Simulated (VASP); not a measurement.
# GaN in VASP: a series of runs

Runs on GaN. Level: LDA. Tasks: single point.

Everything below comes from runs of VASP 6.6.1. Logs are shortened: lines on timing, memory, paths and dates and some standing lists are left out, and cuts for length are marked.

### Step 1. The cell of the first run

The cell holds a slab with vacuum, 2 atoms: a = 3.282 Å, b = 3.282 Å, c = 28.000 Å, α = 90.00°, β = 90.00°, γ = 120.00°.

### Step 2. Single point, LDA

The input, INCAR:

```
PREC = Accurate
ENCUT = 520
EDIFF = 1E-6
ISMEAR = 0
SIGMA = 0.02
LREAL = False
LASPH = True
NELM = 120
ALGO = Normal
ISIF = 2
LWAVE = False
LCHARG = False
LDIPOL = True
IDIPOL = 3
DIPOL = 0.5 0.5 0.500
NBANDS = 16
GGA_COMPAT = False
NELMDL = -8
```

The input, KPOINTS:

```
Automatic mesh
0
Gamma
  12 12 1
```

The input, POSCAR:

```
GaN
1.0
    3.2820000000      0.0000000000      0.0000000000
   -1.6410000000      2.8422953752      0.0000000000
    0.0000000000      0.0000000000     28.0000000000
Ga N
1 1
Direct
    0.3333333333      0.6666666667      0.5025535714
    0.6666666667      0.3333333333      0.4974464286
```

Potentials or basis: VASP PAW LDA potentials, release 64 (Ga_d, N).

Started as:

```sh
$ cat potpaw_LDA.64/Ga_d/POTCAR potpaw_LDA.64/N/POTCAR > POTCAR
$ mpirun -np 1 vasp_std > vasp.out
```

OUTCAR:

```text
PREC = Accurate
   ENCUT = 520
   EDIFF = 1E-6
   ISMEAR = 0
   LREAL = False
   LASPH = True
   NELM = 120
   ISIF = 2
   NELMDL = -8

 ion  position               nearest neighbor table
   1  0.333  0.667  0.503-   2 1.90   2 1.90   2 1.90
   2  0.667  0.333  0.497-   1 1.90   1 1.90   1 1.90

  LATTYP: Found a hexagonal cell.
 ALAT       =     3.2820000000
 C/A-ratio  =     8.5313833029

  Lattice vectors:

 A1 = (   3.2820000000,   0.0000000000,   0.0000000000)
 A2 = (  -1.6410000000,   2.8422953752,   0.0000000000)
 A3 = (   0.0000000000,   0.0000000000,  28.0000000000)

Analysis of symmetry for initial positions (statically):
=====================================================================
 Subroutine PRICEL returns:
 Original cell was already a primitive cell.

 Routine SETGRP: Setting up the symmetry group for a
 hexagonal supercell.

 Subroutine GETGRP returns: Found  6 space group operations
 (whereof  6 operations were pure point group operations)
 out of a pool of 24 trial point group operations.

The static configuration has the point symmetry C_3v.

Analysis of symmetry for dynamics (positions and initial velocities):
=====================================================================
 Subroutine PRICEL returns:
 Original cell was already a primitive cell.

 Routine SETGRP: Setting up the symmetry group for a
 hexagonal supercell.

 Subroutine GETGRP returns: Found  6 space group operations
 (whereof  6 operations were pure point group operations)
 out of a pool of 24 trial point group operations.

The dynamic configuration has the point symmetry C_3v.

 Subroutine INISYM returns: Found  6 space group operations
 (whereof  6 operations are pure point group operations),
 and found     1 'primitive' translations

----------------------------------------------------------------------------------------

                                     Primitive cell

  volume of cell :     261.1956

  direct lattice vectors                    reciprocal lattice vectors
     3.282000000  0.000000000  0.000000000     0.304692261  0.175914159  0.000000000
    -1.641000000  2.842295375  0.000000000     0.000000000  0.351828318  0.000000000
     0.000000000  0.000000000 28.000000000     0.000000000  0.000000000  0.035714286

  length of vectors
     3.282000000  3.282000000 28.000000000     0.351828318  0.351828318  0.035714286

  position of ions in fractional coordinates (direct lattice)
     0.333333333  0.666666667  0.502553571
[... 77 lines left out ...]
   NFREE  =      0    steps in history (QN), initial steepest desc. (CG)
   ISIF   =      2    stress and relaxation
   ISYM   =      2    0-nonsym 1-usesym 2-fastsym
   POTIM  = 0.5000    time-step for ionic-motion
   TEBEG  =    0.0;   TEEND  =   0.0 temperature during run
   PSTRESS=    0.0 pullay stress
   NELECT =      18.0000    total number of electrons
   NUPDOWN=      -1.0000    fix difference up-down
   EMIN   =  10.00;   EMAX   =-10.00  energy-range for DOS
   EFERMI =   0.00;   METHOD = LEGACY
   ISMEAR =     0;   SIGMA  =   0.02  broadening in eV -4-tet -1-fermi 0-gaus
   EFERMI_NEDOS =   21; number of points for ismear=-14 and -15
   IALGO  =     38    algorithm
   IMIX   =      4    mixing-type and parameters
     AMIX     =   0.40;   BMIX     =  1.00
     AMIX_MAG =   1.60;   BMIX_MAG =  1.00
  volume/ion in A,a.u.               =     130.60       881.32
  Fermi-wavevector in a.u.,A,eV,Ry     =   0.671187  1.268360  6.129321  0.450492
  Thomas-Fermi vector in A             =   1.746931
   LORBIT       =      0    0 simple, 1 ext, 2 COOP (PROOUT), +10 PAW based schemes
   GGA     = CA    functional components
   LHFCALC =     F    Hartree Fock is set to
   AEXX    =    0.0000 exact exchange contribution
   IVDW    =     0    specifies the selected vdW correction
   LEPSILON=     F    determine dielectric tensor
   LRPA    =     F    only Hartree local field effects (RPA)
 non-spin polarized calculation
 Gauss-broadening in eV      SIGMA  =   0.02
  energy-cutoff  :      520.00
  volume of cell :      261.20
 maximum number of plane-waves:      7086
   NGX = 13   NGY = 13   NGZ =105

 number of electron      18.0000013 magnetization

 dipolmoment           0.000000      0.000000     -0.040636 electrons x Angstroem

 Free energy of the ion-electron system (eV)
  ---------------------------------------------------
  ext. energy  EPLUGINS =         0.00000000
  ---------------------------------------------------
  free energy    TOTEN  =       -12.74151455 eV

  energy without entropy =      -12.74151455  energy(sigma->0) =      -12.74151455

 E-fermi :  -4.6273     XC(G=0):  -1.6282

 val. band max:       -4.7857161633   @ k =   0.3333   0.3333   0.0000
 cond. band min:      -3.0638426022   @ k =   0.0000   0.0000   0.0000
 fundamental gap:      1.7218735610
 Fermi energy:        -4.6273494422

 k-point     1 :       0.0000    0.0000    0.0000
  band No.  band energies     occupation
      1     -19.7223      2.00000
      2     -18.3618      2.00000
      3     -18.3618      2.00000
      4     -18.1875      2.00000
      5     -18.1875      2.00000
      6     -17.3701      2.00000
[... 338 lines left out ...]
      3     -18.2648      2.00000
      4     -18.2410      2.00000
      5     -18.1202      2.00000
      6     -15.7797      2.00000
[... 8 lines left out ...]
     15       6.4642      0.00000
     16       6.5851      0.00000

------------------------ aborting loop because EDIFF is reached ----------------------------------------

 vacuum level on the upper side and lower side of the slab       (xc-potential included)        -0.394         0.379

  FORCE on cell =-STRESS in cart. coord.  units (eV):
  Direction    XX          YY          ZZ          XY          YZ          ZX
  --------------------------------------------------------------------------------------
  -------------------------------------------------------------------------------------
  Total       -3.9563529     -3.9563529     -0.1059682      0.0000000     -0.0000000      0.0000000
  in kB      -24.2683240    -24.2683240     -0.6500107      0.0000000     -0.0000000      0.0000000
  external PRESSURE =     -16.3955529 kB  Pullay stress =       0.0000000 kB

 VOLUME and BASIS-vectors are now :
 -----------------------------------------------------------------------------
  energy-cutoff  :      520.00
  volume of cell :      261.20
      direct lattice vectors                 reciprocal lattice vectors
     3.282000000  0.000000000  0.000000000     0.304692261  0.175914159  0.000000000
    -1.641000000  2.842295375  0.000000000     0.000000000  0.351828318  0.000000000
     0.000000000  0.000000000 28.000000000     0.000000000  0.000000000  0.035714286

 POSITION                                       TOTAL-FORCE (eV/Angst)
 -----------------------------------------------------------------------------------
     -0.00000      1.89486     14.07150         0.000000     -0.000000     -0.663755
      1.64100      0.94743     13.92850        -0.000000      0.000000      0.663755
 -----------------------------------------------------------------------------------
    total drift:                               -0.000002      0.000001     -0.000653

  FREE ENERGIE OF THE ION-ELECTRON SYSTEM (eV)
  ---------------------------------------------------
  free  energy   TOTEN  =       -12.7415145533 eV

  energy  without entropy=      -12.7415145533  energy(sigma->0) =      -12.74151455

 vacuum level on the upper side and lower side of the slab         0.522         1.311
```

OSZICAR:

```text
N       E                     dE             d eps       ncg     rms          rms(c)
DAV:   1     0.105945565408E+03    0.10595E+03   -0.75289E+03   680   0.869E+02
DAV:   2     0.346659794199E+01   -0.10248E+03   -0.95669E+02   816   0.191E+02
DAV:   3    -0.147321993453E+02   -0.18199E+02   -0.17930E+02   752   0.788E+01
[... 18 lines left out ...]
DAV:  22    -0.127414868829E+02   -0.31627E-04   -0.15939E-06   624   0.589E-03    0.171E-03
DAV:  23    -0.127415048537E+02   -0.17971E-04   -0.88074E-07   640   0.362E-03    0.439E-04
DAV:  24    -0.127415098426E+02   -0.49890E-05   -0.12176E-07   600   0.467E-03    0.103E-03
DAV:  25    -0.127415140466E+02   -0.42040E-05   -0.56201E-08   632   0.147E-03    0.146E-04
DAV:  26    -0.127415145533E+02   -0.50672E-06   -0.98535E-09   656   0.109E-03
   1 F= -.12741515E+02 E0= -.12741515E+02  d E =-.922229E-31
```

stdout:

```text
POSCAR found type information on POSCAR GaN
 POSCAR found :  2 types and       2 ions
 scaLAPACK will be used
 LDA part: xc-table for (Slater(with rela. corr.)+CA(PZ))
 , standard interpolation
 POSCAR, INCAR and KPOINTS ok, starting setup
 FFT: planning ... GRIDC
 FFT: planning ... GRID_SOFT
 FFT: planning ... GRID
 WAVECAR not read
 entering main loop
```

Run time: 2 min. Hardware: 1 thread of Intel Xeon (Emerald Rapids), shared host; peak memory 0.3 GiB.

Results:

| Item | Value |
| --- | --- |
| Free energy | -12.7415 eV |
| Largest force | 0.664 eV/Å |
| Band gap on the k mesh | 1.72 eV (least direct gap 2.18 eV) |

Forces on the atoms (eV/Å):
```
Ga   0.000  0.000 -0.664
N    0.000  0.000  0.664
```

### Step 3. Single point, LDA

This run uses another cell than the first one.

The input, INCAR:

```
ALGO = Normal
DIPOL = 0.5 0.5 0.500
EDIFF = 1E-6
ENCUT = 520
GGA_COMPAT = F
IDIPOL = 3
ISIF = 2
ISMEAR = 0
LASPH = T
LCHARG = F
LDIPOL = T
LREAL = F
LWAVE = F
NBANDS = 16
NELM = 120
NELMDL = -8
PREC = Accurate
SIGMA = 0.02
```

The input, KPOINTS:

```
k-points
0
Gamma
  12 12 1
```

The input, POSCAR:

```
GaN
1.0
    3.0390000000      0.0000000000      0.0000000000
   -1.5195000000      2.6318512021      0.0000000000
    0.0000000000      0.0000000000     28.0000000000
Ga N
1 1
Direct
    0.3333333333      0.6666666667      0.5076607143
    0.6666666667      0.3333333333      0.4923392857
```

Potentials or basis: VASP PAW LDA potentials, release 64 (Ga_d, N).

Started as:

```sh
$ cat potpaw_LDA.64/Ga_d/POTCAR potpaw_LDA.64/N/POTCAR > POTCAR
$ mpirun -np 1 vasp_std > vasp.out
```

OUTCAR:

```text
EDIFF = 1E-6
   ENCUT = 520
   ISIF = 2
   ISMEAR = 0
   LASPH = T
   LREAL = F
   NELM = 120
   NELMDL = -8
   PREC = Accurate

 ion  position               nearest neighbor table
   1  0.333  0.667  0.508-   2 1.81   2 1.81   2 1.81
   2  0.667  0.333  0.492-   1 1.81   1 1.81   1 1.81

  LATTYP: Found a hexagonal cell.
 ALAT       =     3.0390000000
 C/A-ratio  =     9.2135570911

  Lattice vectors:

 A1 = (   3.0390000000,   0.0000000000,   0.0000000000)
 A2 = (  -1.5195000000,   2.6318512021,   0.0000000000)
 A3 = (   0.0000000000,   0.0000000000,  28.0000000000)

Analysis of symmetry for initial positions (statically):
=====================================================================
 Subroutine PRICEL returns:
 Original cell was already a primitive cell.

 Routine SETGRP: Setting up the symmetry group for a
 hexagonal supercell.

 Subroutine GETGRP returns: Found  6 space group operations
 (whereof  6 operations were pure point group operations)
 out of a pool of 24 trial point group operations.

[... 160 lines left out ...]

 val. band max:       -4.4148471343   @ k =   0.0000   0.0000   0.0000
 cond. band min:      -2.6464529840   @ k =   0.0000   0.0000   0.0000
 fundamental gap:      1.7683941503
 Fermi energy:        -4.2672909926

 k-point     1 :       0.0000    0.0000    0.0000
  band No.  band energies     occupation
      1     -20.2460      2.00000
      2     -18.0586      2.00000
      3     -18.0586      2.00000
      4     -17.6658      2.00000
      5     -17.6658      2.00000
      6     -17.1741      2.00000
[... 338 lines left out ...]
      3     -17.8469      2.00000
      4     -17.7821      2.00000
      5     -17.6230      2.00000
      6     -15.1255      2.00000
[... 8 lines left out ...]
     15       6.8806      0.00000
     16       7.0778      0.00000

------------------------ aborting loop because EDIFF is reached ----------------------------------------

 vacuum level on the upper side and lower side of the slab       (xc-potential included)        -1.257         1.241

  FORCE on cell =-STRESS in cart. coord.  units (eV):
  Direction    XX          YY          ZZ          XY          YZ          ZX
  --------------------------------------------------------------------------------------
  -------------------------------------------------------------------------------------
  Total        3.4426308      3.4426308     -0.6959580      0.0000000     -0.0000000      0.0000000
  in kB       24.6292378     24.6292378     -4.9790163      0.0000000     -0.0000000      0.0000000
  external PRESSURE =      14.7598198 kB  Pullay stress =       0.0000000 kB

 VOLUME and BASIS-vectors are now :
 -----------------------------------------------------------------------------
  energy-cutoff  :      520.00
  volume of cell :      223.95
      direct lattice vectors                 reciprocal lattice vectors
     3.039000000  0.000000000  0.000000000     0.329055610  0.189980345  0.000000000
    -1.519500000  2.631851202  0.000000000     0.000000000  0.379960690  0.000000000
     0.000000000  0.000000000 28.000000000     0.000000000  0.000000000  0.035714286

 POSITION                                       TOTAL-FORCE (eV/Angst)
 -----------------------------------------------------------------------------------
     -0.00000      1.75457     14.21450        -0.000000     -0.000000     -1.588020
      1.51950      0.87728     13.78550         0.000000      0.000000      1.588020
 -----------------------------------------------------------------------------------
    total drift:                                0.000000      0.000001     -0.001119

  FREE ENERGIE OF THE ION-ELECTRON SYSTEM (eV)
  ---------------------------------------------------
  free  energy   TOTEN  =       -12.4442859166 eV

  energy  without entropy=      -12.4442859166  energy(sigma->0) =      -12.44428592

 vacuum level on the upper side and lower side of the slab        -0.232         2.314
```

OSZICAR:

```text
N       E                     dE             d eps       ncg     rms          rms(c)
DAV:   1     0.115848076735E+03    0.11585E+03   -0.76918E+03   672   0.898E+02
DAV:   2     0.396538728278E+01   -0.11188E+03   -0.10176E+03   784   0.209E+02
DAV:   3    -0.148959566148E+02   -0.18861E+02   -0.18655E+02   696   0.861E+01
[... 25 lines left out ...]
DAV:  29    -0.124442758504E+02    0.36443E-05   -0.28186E-05   824   0.488E-02    0.843E-03
DAV:  30    -0.124442804048E+02   -0.45544E-05   -0.10002E-05   904   0.262E-02    0.411E-03
DAV:  31    -0.124442829449E+02   -0.25401E-05   -0.11146E-06   624   0.908E-03    0.423E-03
DAV:  32    -0.124442857613E+02   -0.28164E-05   -0.44336E-07   568   0.454E-03    0.436E-03
DAV:  33    -0.124442859166E+02   -0.15535E-06   -0.10047E-07   688   0.327E-03
   1 F= -.12444286E+02 E0= -.12444286E+02  d E =-.359339E-27
```

It took 2.5 min on 1 thread of Intel Xeon (Emerald Rapids), shared host; peak memory 0.29 GiB.

What came out:

| Quantity | Value |
| --- | --- |
| Free energy | -12.4443 eV |
| Largest force | 1.588 eV/Å |
| Band gap on the k mesh | 1.77 eV |

Forces on the atoms (eV/Å):
```
Ga   0.000  0.000 -1.588
N    0.000  0.000  1.588
```

Levels at points of the mesh, in eV from the valence-band top:
```
           k point  band 5  band 6  band 7  band 8  band 9  band 10  band 11  band 12  band 13  band 14
(0.00, 0.00, 0.00)  -13.25  -12.76   -3.71    0.00    0.00     1.77     4.15     4.57     5.41     6.24
(0.50, 0.00, 0.00)  -13.13  -11.23   -6.53   -1.95   -0.91     3.28     5.71     8.41     9.30     9.75
```

### Step 4. Single point, LDA

This run uses another cell than the first one.

The input, INCAR:

```
SYSTEM = GaN
PREC = Accurate
ENCUT = 520
EDIFF = 1E-6
ISMEAR = 0
SIGMA = 0.02
LREAL = .FALSE.
LASPH = .TRUE.
NELM = 120
ALGO = Normal
ISIF = 2
LWAVE = .FALSE.
LCHARG = .FALSE.
LDIPOL = .TRUE.
IDIPOL = 3
DIPOL = 0.5 0.5 0.500
GGA = CA
NBANDS = 16
GGA_COMPAT = .FALSE.
NELMDL = -8
```

The input, KPOINTS:

```
regular mesh
0
G
  12 12 1
  0 0 0
```

The input, POSCAR:

```
GaN
1.0
    2.9170000000      0.0000000000      0.0000000000
   -1.4585000000      2.5261961029      0.0000000000
    0.0000000000      0.0000000000     28.0000000000
Ga N
1 1
Direct
    0.3333333333      0.6666666667      0.5025535714
    0.6666666667      0.3333333333      0.4974464286
```

Started as:

```sh
$ cat potpaw_LDA.64/Ga_d/POTCAR potpaw_LDA.64/N/POTCAR > POTCAR
$ mpirun -np 1 vasp_std > vasp.out
```

Run time: 1.7 min. Hardware: 1 thread of Intel Xeon (Emerald Rapids), shared host; peak memory 0.29 GiB.

Results (log left out):

```
Free energy            : -12.0295 eV
Largest force          : 0.055 eV/Å
Band gap on the k mesh : 2.49 eV
```

Forces in eV/Å, atoms in the order of the input:
```
Ga   0.000  0.000 -0.055
N    0.000  0.000  0.055
```

Levels at points of the mesh, in eV from the valence-band top:
| k point | band 7 | band 8 | band 9 | band 10 | band 11 | band 12 |
| --- | --- | --- | --- | --- | --- | --- |
| (0.00, 0.00, 0.00) | -4.29 | 0.00 | 0.00 | 2.49 | 4.36 | 4.67 |
| (0.50, 0.00, 0.00) | -7.37 | -2.68 | -1.11 | 4.38 | 6.61 | 8.77 |

[end of part 1 of 2]
